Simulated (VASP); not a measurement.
KBr: single point with HSE06

KBr:

```
K Br
1.0
     0.01101    3.31326    3.31326
     3.31326    0.01101    3.31326
     3.31326    3.31326    0.01101
K Br
1 1
Direct
  0.00000 0.00000 0.00000
  0.50000 0.50000 0.50000
```

This cell differs from its parent crystal: strain along [111] +0.5%.

| Property | Result |
| --- | --- |
| Program | VASP 6.6.1 |
| Task | single point |
| Functional | HSE06 |
| Potentials or basis | VASP PAW PBE potentials, release 64 (K_sv, Br) |
| Cutoff | 520 eV |
| k mesh | 4 × 4 × 4 |
| Occupations | gaussian, width 0.01 eV |
| Spin | no spin polarisation |

- Pressure: 0.4 GPa
- Band gap on the k mesh: 5.57 eV

Levels at points of the mesh, in eV from the valence-band top:
```tsv
k point	band 6	band 7	band 8	band 9	band 10	band 11
(0.00, 0.00, 0.00)	-0.01	0.00	0.00	5.57	8.93	8.98
(0.50, 0.00, 0.00)	-1.22	-0.35	-0.34	7.73	9.56	11.33
(0.50, 0.50, 0.00)	-0.86	-0.31	-0.30	7.07	8.46	10.73
(0.50, 0.50, 0.50)	-1.22	-0.33	-0.33	7.73	9.54	11.35
```

It took 10 min on 1 thread of Intel(R) Xeon(R) 6975P-C (Granite Rapids), on a shared host, peak memory 0.32 GiB.

Caveat: the cell differs from its parent crystal (strain along [111] +0.5%); the PAW data sets were made with another functional, which shifts forces and pressure a little.
